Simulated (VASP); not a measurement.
# BAsSe4 (I222) in VASP: single point with PBE

Aim: the single point of BAsSe4 with PBE.

Program: VASP 6.6.1. These are calculated values, not measurements. Logs are shortened: lines on timing, memory, paths and dates and some standing lists are left out, and cuts for length are marked.

## (1) The cell of the first run

It takes space group I222 (No. 23, orthorhombic). The conventional cell has a = 5.672 Å, b = 6.050 Å, c = 9.766 Å, α = 90.00°, β = 90.00°, γ = 90.00°. Se (site symmetry 1) has 1 B at 2.04 Å and 1 As at 2.33 Å within 2.7 Å. Within 2.7 Å of B (site symmetry 222) lie 4 Se at 2.04 Å. As (site symmetry 222) has 4 Se at 2.33 Å and 2 B at 2.84 Å within 3.1 Å.

## (2) Single point, PBE

Input file INCAR:

```
PREC = Accurate ; ENCUT = 500
EDIFF = 1E-6 ; ISMEAR = 0
SIGMA = 0.1285 ; LREAL = False
LASPH = True ; NELM = 120
ALGO = Normal ; ISIF = 2
LWAVE = False ; LCHARG = True
GGA = PE ; LELF = True
LVHAR = True ; NBANDS = 25
GGA_COMPAT = False
```

Input file KPOINTS:

```
Automatic mesh
0
Gamma
  4 4 4
```

Input file POSCAR:

```
BAsSe4
1.0
    0.0000000000      5.6715300000      0.0000000000
    6.0496320000      0.0000000000      0.0000000000
    3.0248160000      2.8357650000     -4.8829180000
Se B As
4 1 1
Direct
    0.4050000000      0.3150000000      0.7700000000
    0.8250000000      0.9150000000      0.7700000000
    0.5950000000      0.0850000000      0.2300000000
    0.1750000000      0.6850000000      0.2300000000
    0.5000000000      0.0000000000      0.0000000000
    0.0000000000      0.0000000000      0.0000000000
```

Potentials or basis: VASP PAW PBE potentials, release 64 (Se, B, As).

The run is started by

```console
$ cat potpaw_PBE.64/Se/POTCAR potpaw_PBE.64/B/POTCAR potpaw_PBE.64/As/POTCAR > POTCAR
$ mpirun -np 1 vasp_std > vasp.out
```

OUTCAR:

```text
PREC = Accurate
   ENCUT = 500
   EDIFF = 1E-6
   ISMEAR = 0
   LREAL = False
   LASPH = True
   NELM = 120
   ISIF = 2
   GGA = PE

 ion  position               nearest neighbor table
   1  0.405  0.315  0.770-   5 2.04   6 2.33
   2  0.825  0.915  0.770-   5 2.04   6 2.33
   3  0.595  0.085  0.230-   5 2.04   6 2.33
   4  0.175  0.685  0.230-   5 2.04   6 2.33
   5  0.500  0.000  0.000-   1 2.04   3 2.04   2 2.04   4 2.04
   6  0.000  0.000  0.000-   2 2.33   4 2.33   3 2.33   1 2.33

  LATTYP: Found a body centered orthorhombic cell.
 ALAT       =     5.6715300000
 B/A-ratio  =     1.0666666667
 C/A-ratio  =     1.7219050239

  Lattice vectors:

 A1 = (   3.0248160000,   2.8357650000,   4.8829180000)
 A2 = (  -3.0248160000,  -2.8357650000,   4.8829180000)
 A3 = (   3.0248160000,  -2.8357650000,  -4.8829180000)

Analysis of symmetry for initial positions (statically):
=====================================================================
 Subroutine PRICEL returns:
 Original cell was already a primitive cell.

 Routine SETGRP: Setting up the symmetry group for a
 body centered orthorhombic supercell.

 Subroutine GETGRP returns: Found  4 space group operations
 (whereof  4 operations were pure point group operations)
 out of a pool of  8 trial point group operations.

The static configuration has the point symmetry D_2 .

Analysis of symmetry for dynamics (positions and initial velocities):
=====================================================================
 Subroutine PRICEL returns:
 Original cell was already a primitive cell.

 Routine SETGRP: Setting up the symmetry group for a
 body centered orthorhombic supercell.

 Subroutine GETGRP returns: Found  4 space group operations
 (whereof  4 operations were pure point group operations)
 out of a pool of  8 trial point group operations.

The dynamic configuration has the point symmetry D_2 .

 Subroutine INISYM returns: Found  4 space group operations
 (whereof  4 operations are pure point group operations),
 and found     1 'primitive' translations

----------------------------------------------------------------------------------------

                                     Primitive cell

  volume of cell :     167.5362

  direct lattice vectors                    reciprocal lattice vectors
     0.000000000  5.671530000  0.000000000     0.000000000  0.176319265  0.102397788
     6.049632000  0.000000000  0.000000000     0.165299311  0.000000000  0.102397788
     3.024816000  2.835765000 -4.882918000     0.000000000  0.000000000 -0.204795575

  length of vectors
     5.671530000  6.049632000  6.405775766     0.203896518  0.194445800  0.204795575

  position of ions in fractional coordinates (direct lattice)
     0.405000000  0.315000000  0.770000000
     0.825000000  0.915000000  0.770000000
     0.595000000  0.085000000  0.230000000
     0.175000000  0.685000000  0.230000000
     0.500000000  0.000000000  0.000000000
     0.000000000  0.000000000  0.000000000

  ion indices of the primitive-cell ions
   primitive index   ion index
                 1           1
                 2           2
                 3           3
                 4           4
                 5           5
                 6           6

----------------------------------------------------------------------------------------

 KPOINTS: Automatic mesh

Automatic generation of k-mesh.
 Grid dimensions read from file:
 generate k-points for:    4    4    4

 Generating k-lattice:

  Cartesian coordinates                     Fractional coordinates (reciprocal lattice)
     0.000000000  0.044079816  0.025599447     0.250000000  0.000000000  0.000000000
     0.041324828  0.000000000  0.025599447     0.000000000  0.250000000 -0.000000000
     0.000000000  0.000000000 -0.051198894     0.000000000  0.000000000  0.250000000

  Length of vectors
     0.050974129  0.048611450  0.051198894

  Shift w.r.t. Gamma in fractional coordinates (k-lattice)
     0.000000000  0.000000000  0.000000000

 Subroutine IBZKPT returns following result:
 ===========================================

 Found     18 irreducible k-points:

 Following reciprocal coordinates:
            Coordinates               Weight
  0.000000  0.000000  0.000000      1.000000
  0.250000  0.000000  0.000000      4.000000
  0.500000  0.000000  0.000000      2.000000
  0.000000  0.250000  0.000000      4.000000
  0.250000  0.250000  0.000000      8.000000
  0.500000  0.250000  0.000000      8.000000
[... 10 lines left out ...]
 -0.250000 -0.250000  0.250000      4.000000
  0.000000  0.000000  0.500000      1.000000
   k-points           NKPTS =     18   k-points in BZ     NKDIM =     18   number of bands    NBANDS=     25
   number of dos      NEDOS =    301   number of ions     NIONS =      6
   total plane-waves  NPLWV =  96768
   dimension x,y,z NGX =    42 NGY =   48 NGZ =   48
   dimension x,y,z NGXF=    84 NGYF=   96 NGZF=   96
   ions per type =               4   1   1
   NGX,Y,Z   is equivalent  to a cutoff of  12.31, 13.19, 12.46 a.u.
   NGXF,Y,Z  is equivalent  to a cutoff of  24.62, 26.38, 24.91 a.u.
 SYSTEM =  unknown system
   PREC   = accura    normal or accurate (medium, high low for compatibility)
   ISTART =      0    job   : 0-new  1-cont  2-samecut
   ICHARG =      2    charge: 1-file 2-atom 10-const
   ISPIN  =      1    spin polarized calculation?
   LNONCOLLINEAR =      F non collinear calculations
   LSORBIT =      F    spin-orbit coupling
   LASPH  =      T    aspherical Exc in radial PAW
   ENCUT  =  500.0 eV  36.75 Ry    6.06 a.u.  10.34 11.03 11.68*2*pi/ulx,y,z
   NELM   =    120;   NELMIN=  2; NELMDL= -5     # of ELM steps
   EDIFF  = 0.1E-05   stopping-criterion for ELM
   LREAL  =      F    real-space projection
   EDIFFG = 0.1E-04   stopping-criterion for IOM
   NSW    =      0    number of steps for IOM
   IBRION =     -1    ionic relax: 0-MD 1-quasi-New 2-CG
   NFREE  =      0    steps in history (QN), initial steepest desc. (CG)
   ISIF   =      2    stress and relaxation
   ISYM   =      2    0-nonsym 1-usesym 2-fastsym
   POTIM  = 0.5000    time-step for ionic-motion
   TEBEG  =    0.0;   TEEND  =   0.0 temperature during run
   PSTRESS=    0.0 pullay stress
   NELECT =      32.0000    total number of electrons
   NUPDOWN=      -1.0000    fix difference up-down
   EMIN   =  10.00;   EMAX   =-10.00  energy-range for DOS
   EFERMI =   0.00;   METHOD = LEGACY
   ISMEAR =     0;   SIGMA  =   0.13  broadening in eV -4-tet -1-fermi 0-gaus
   EFERMI_NEDOS =   21; number of points for ismear=-14 and -15
   IALGO  =     38    algorithm
   IMIX   =      4    mixing-type and parameters
     AMIX     =   0.40;   BMIX     =  1.00
     AMIX_MAG =   1.60;   BMIX_MAG =  1.00
  volume/ion in A,a.u.               =      27.92       188.43
  Fermi-wavevector in a.u.,A,eV,Ry     =   0.942805  1.781643 12.093968  0.888882
  Thomas-Fermi vector in A             =   2.070451
   LORBIT       =      0    0 simple, 1 ext, 2 COOP (PROOUT), +10 PAW based schemes
   GGA     = PE    functional components
   LHFCALC =     F    Hartree Fock is set to
   AEXX    =    0.0000 exact exchange contribution
   IVDW    =     0    specifies the selected vdW correction
   LEPSILON=     F    determine dielectric tensor
   LRPA    =     F    only Hartree local field effects (RPA)
 non-spin polarized calculation
 Gauss-broadening in eV      SIGMA  =   0.13
  energy-cutoff  :      500.00
  volume of cell :      167.54
 maximum number of plane-waves:      4269
 NGX is ok and might be reduce to    42

 number of electron      31.9999999 magnetization

 Free energy of the ion-electron system (eV)
  ---------------------------------------------------
  ext. energy  EPLUGINS =         0.00000000
  ---------------------------------------------------
  free energy    TOTEN  =       -25.14762193 eV

  energy without entropy =      -25.14758613  energy(sigma->0) =      -25.14760403

 E-fermi :   1.7226     XC(G=0):  -8.0624

 val. band max:        1.4265429823   @ k =   0.0000   0.5000   0.2500
 cond. band min:       1.9939583770   @ k =   0.0000   0.0000   0.5000
 fundamental gap:      0.5674153947
 Fermi energy:         1.7226459995

 k-point     1 :       0.0000    0.0000    0.0000
  band No.  band energies     occupation
      1     -14.1647      2.00000
      2     -11.5697      2.00000
      3     -11.1814      2.00000
      4     -10.9380      2.00000
      5      -8.8118      2.00000
      6      -4.9821      2.00000
[... 17 lines left out ...]
     24       7.6180      0.00000
     25       8.0540      0.00000

 k-point     2 :       0.2500    0.0000    0.0000
  band No.  band energies     occupation
      1     -13.9327      2.00000
      2     -12.1831      2.00000
      3     -11.1822      2.00000
      4     -11.0076      2.00000
      5      -8.1456      2.00000
      6      -4.8783      2.00000
[... 17 lines left out ...]
     24       7.5555      0.00000
     25       8.3303      0.00000

 k-point     3 :       0.5000    0.0000    0.0000
  band No.  band energies     occupation
      1     -13.4613      2.00000
      2     -12.9343      2.00000
      3     -11.1586      2.00000
      4     -11.0998      2.00000
      5      -7.5047      2.00000
      6      -4.8098      2.00000
[... 17 lines left out ...]
     24       7.6800      0.00000
     25       8.6270      0.00000

 k-point     4 :       0.0000    0.2500    0.0000
  band No.  band energies     occupation
      1     -14.1242      2.00000
      2     -11.5713      2.00000
      3     -11.2499      2.00000
      4     -11.0043      2.00000
      5      -8.7940      2.00000
      6      -4.8322      2.00000
[... 17 lines left out ...]
     24       7.2024      0.00000
     25       8.3235      0.00000

 k-point     5 :       0.2500    0.2500    0.0000
  band No.  band energies     occupation
      1     -13.8827      2.00000
      2     -12.1922      2.00000
      3     -11.2444      2.00000
      4     -11.0827      2.00000
      5      -8.1180      2.00000
      6      -4.7457      2.00000
[... 17 lines left out ...]
     24       7.5920      0.00000
     25       8.5728      0.00000

 k-point     6 :       0.5000    0.2500    0.0000
  band No.  band energies     occupation
      1     -13.4551      2.00000
      2     -12.9153      2.00000
      3     -11.1994      2.00000
      4     -11.1011      2.00000
      5      -7.5186      2.00000
      6      -4.7874      2.00000
[... 17 lines left out ...]
     24       7.4788      0.00000
     25       8.4543      0.00000
[... 225 lines left out ...]
 k-point    15 :       0.5000    0.5000    0.2500
  band No.  band energies     occupation
      1     -13.4472      2.00000
      2     -12.8989      2.00000
      3     -11.2224      2.00000
      4     -11.1193      2.00000
      5      -7.5306      2.00000
      6      -4.7602      2.00000
[... 17 lines left out ...]
     24       7.5873      0.00000
     25       9.1997      0.00000

 k-point    16 :       0.0000   -0.2500    0.2500
  band No.  band energies     occupation
      1     -14.0647      2.00000
      2     -11.5742      2.00000
      3     -11.2948      2.00000
      4     -11.1541      2.00000
      5      -8.7999      2.00000
      6      -4.6055      2.00000
[... 17 lines left out ...]
     24       7.6683      0.00000
     25       7.7002      0.00000

 k-point    17 :      -0.2500   -0.2500    0.2500
  band No.  band energies     occupation
      1     -13.8426      2.00000
      2     -12.2101      2.00000
      3     -11.2446      2.00000
      4     -11.1822      2.00000
      5      -8.0914      2.00000
      6      -4.6395      2.00000
[... 17 lines left out ...]
     24       7.3429      0.00000
     25       8.5082      0.00000

 k-point    18 :       0.0000    0.0000    0.5000
  band No.  band energies     occupation
      1     -14.0473      2.00000
      2     -11.5746      2.00000
      3     -11.2580      2.00000
      4     -11.2494      2.00000
      5      -8.8224      2.00000
      6      -4.5702      2.00000
[... 17 lines left out ...]
     24       7.6149      0.00000
     25       7.9604      0.00000

------------------------ aborting loop because EDIFF is reached ----------------------------------------

  FORCE on cell =-STRESS in cart. coord.  units (eV):
  Direction    XX          YY          ZZ          XY          YZ          ZX
  --------------------------------------------------------------------------------------
  -------------------------------------------------------------------------------------
  Total        2.8245956      5.9712059      2.1469480      0.0000000      0.0000000      0.0000000
  in kB       27.0120928     57.1036683     20.5316323      0.0000000      0.0000000      0.0000000
  external PRESSURE =      34.8824645 kB  Pullay stress =       0.0000000 kB

 VOLUME and BASIS-vectors are now :
 -----------------------------------------------------------------------------
  energy-cutoff  :      500.00
  volume of cell :      167.54
      direct lattice vectors                 reciprocal lattice vectors
     0.000000000  5.671530000  0.000000000     0.000000000  0.176319265  0.102397788
     6.049632000  0.000000000  0.000000000     0.165299311  0.000000000  0.102397788
     3.024816000  2.835765000 -4.882918000     0.000000000  0.000000000 -0.204795575

 POSITION                                       TOTAL-FORCE (eV/Angst)
 -----------------------------------------------------------------------------------
      4.23474      4.48051     -3.75985         0.465242     -0.361846      0.402340
      7.86452      6.86255     -3.75985        -0.465242      0.361846      0.402340
      1.20993      4.02679     -1.12307         0.465242      0.361846     -0.402340
      4.83971      1.64474     -1.12307        -0.465242     -0.361846     -0.402340
      0.00000      2.83576      0.00000        -0.000000      0.000000      0.000000
      0.00000      0.00000      0.00000        -0.000000      0.000000      0.000000
 -----------------------------------------------------------------------------------
    total drift:                                0.000003      0.000000     -0.000001

  FREE ENERGIE OF THE ION-ELECTRON SYSTEM (eV)
  ---------------------------------------------------
  free  energy   TOTEN  =       -25.1476219343 eV

  energy  without entropy=      -25.1475861317  energy(sigma->0) =      -25.14760403
```

Run time: 3.1 min. Hardware: 1 thread of Intel Xeon 8481C, shared host; peak memory 0.32 GiB.

What came out:

* Free energy: -25.1476 eV
* Pressure: 3.5 GPa
* Largest force: 0.714 eV/Å
* Band gap on the k mesh: 0.57 eV (least direct gap 0.69 eV)

Forces on the atoms (eV/Å):
```
Se   0.465 -0.362  0.402
Se  -0.465  0.362  0.402
Se   0.465  0.362 -0.402
Se  -0.465 -0.362 -0.402
B    0.000  0.000  0.000
As   0.000  0.000  0.000
```

Levels at points of the mesh, in eV from the valence-band top:
```csv
k point,band 12,band 13,band 14,band 15,band 16,band 17,band 18,band 19,band 20,band 21
"(0.00, 0.00, 0.00)",-2.07,-1.48,-0.56,-0.49,-0.33,1.22,2.49,3.91,4.28,4.45
"(0.50, 0.00, 0.00)",-2.36,-1.73,-1.03,-0.48,-0.47,1.01,2.55,3.20,3.24,5.39
"(0.00, 0.50, 0.00)",-2.06,-1.80,-1.47,-0.82,-0.02,1.36,3.40,3.52,3.68,4.99
"(0.50, 0.50, 0.00)",-2.33,-1.17,-0.82,-0.63,-0.44,0.85,2.51,2.59,3.66,4.82
"(0.00, 0.00, 0.50)",-2.25,-2.08,-1.84,-1.16,-0.13,0.57,3.00,3.51,3.66,4.43
```

Caveat: the cell stands under pressure.
